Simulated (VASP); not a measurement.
Input of a VASP 6.6.1 run:

INCAR

```
SYSTEM = La2Zn5Pb
PREC     = Accurate       ! precision mode
ENCUT    = 520            ! plane-wave cutoff, eV
EDIFF    = 1E-6           ! SCF threshold, eV
ISMEAR   = -1             ! smearing method
SIGMA    = 0.1            ! smearing width, eV
LREAL    = Auto         
LASPH    = .True.         ! aspherical terms in the spheres
NELM     = 100            ! most SCF steps
ALGO     = Normal         ! electronic algorithm
ISIF     = 2              ! what is computed and relaxed
LWAVE    = .False.        ! write WAVECAR
LCHARG   = .False.        ! write CHGCAR
GGA      = PE             ! functional
NBANDS   = 110            ! bands
```

KPOINTS

```
regular mesh
0
Gamma
  2 2 3
  0 0 0
```

POSCAR

```
La2Zn5Pb
1.0
    7.9741380000     -0.5935480000     -0.9859320000
   -0.1063630000      7.1375270000      0.9693320000
    1.1450340000      0.9038430000      6.4777290000
La Pb Zn
4 2 10
Direct
    0.1326014210      0.3860425510      0.2923551736
    0.6175626474      0.1309846811      0.0076610388
    0.6562451344      0.8287313522      0.5079107599
    0.3495612189      0.4576890829      0.7839704189
    0.9831446002      0.2799492397      0.7625586012
    0.8795407267      0.8851313822      0.8555816668
    0.7401695828      0.2972712835      0.3895415059
    0.5064101879      0.4513092930      0.1873262172
    0.8327430659      0.5012072642      0.9564045975
    0.0394881652      0.6869463947      0.6149438365
    0.4661572495      0.1542840855      0.5958887518
    0.1706836816      0.0165143756      0.6282951310
    0.3409585506      0.9927124522      0.3232003066
    0.1856740086      0.7800060683      0.9723437187
    0.0386131855      0.9674469697      0.2816140763
    0.8739691407      0.6757337148      0.2390326656
```

Potentials or basis: VASP PAW PBE potentials, release 64 (La, Pb_d, Zn).

Launch:

```sh
$ cat potpaw_PBE.64/La/POTCAR potpaw_PBE.64/Pb_d/POTCAR potpaw_PBE.64/Zn/POTCAR > POTCAR
$ mpirun -np 1 vasp_std > vasp.out
```

Problem. Estimate the pressure.

Solution. 7.4 GPa.

Problem. Estimate the largest force.

Solution. 1.471 eV/Å.

Forces in eV/Å, atoms in the order of the input:
```
La   0.084  0.454 -0.655
La  -0.204 -1.002  0.106
La  -0.195 -0.526 -0.256
La   0.093  0.431 -0.246
Pb   0.079  1.433  0.248
Pb  -1.374 -0.331  0.410
Zn   0.352  0.163  0.290
Zn   0.363  0.640  0.437
Zn  -0.572 -0.161  0.417
Zn   0.186 -0.534 -0.629
Zn   0.050  0.168 -0.655
Zn   0.853  0.222 -0.054
Zn  -0.293 -0.328 -0.345
Zn   1.095 -0.074  0.328
Zn  -0.498  0.119 -0.372
Zn  -0.019 -0.673  0.976
```

Caveat: the k points lie up to 0.46 Å⁻¹ apart.

The PBE single point behind this (16 atoms in its input) needed 7.6 min of wall time on one MPI rank of Intel Xeon 6975P-C (Granite Rapids). The host was shared with other jobs.
